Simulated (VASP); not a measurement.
Ti2O3, 10 atoms in the cell. Symmetry: R-3c, No. 167, trigonal system. The conventional cell has a = 5.149 Å, b = 5.149 Å, c = 13.642 Å, α = 90.00°, β = 90.00°, γ = 120.00°. Within 2.7 Å of Ti (site symmetry 3) lie 6 O at 2.01 to 2.08 Å and 1 Ti at 2.59 Å. Within 2.9 Å of O (site symmetry 2) lie 4 Ti at 2.01 to 2.08 Å and 8 O at 2.80 to 2.88 Å. 

- Program: VASP 6.6.1
- Task: single point
- Functional: PBEsol
- Potentials or basis: VASP PAW PBE potentials, release 64 (Ti_sv, O)
- Cutoff: 520 eV
- k mesh: 12 × 12 × 12
- Occupations: gaussian, width 0.1 eV
- Spin: no spin polarisation
- Dipole correction: no
- Further INCAR settings: ALGO = Normal; EDIFF = 1e-06; NBANDS = 53

Potentials or basis: VASP PAW PBE potentials, release 64 (Ti_sv, O).

The run is started by

```console
$ cat potpaw_PBE.64/Ti_sv/POTCAR potpaw_PBE.64/O/POTCAR > POTCAR
$ mpirun -np 1 vasp_std > vasp.out
```

Hardware: 1 thread of AMD EPYC (Zen 3), with other jobs on the host.

**Question.** Estimate the wall time of this run.

**Answer.** Run time: 33 min on 1 thread of AMD EPYC (Zen 3), with other jobs on the host, peak memory 0.75 GiB. Counts: scf iterations 15, k points 189.
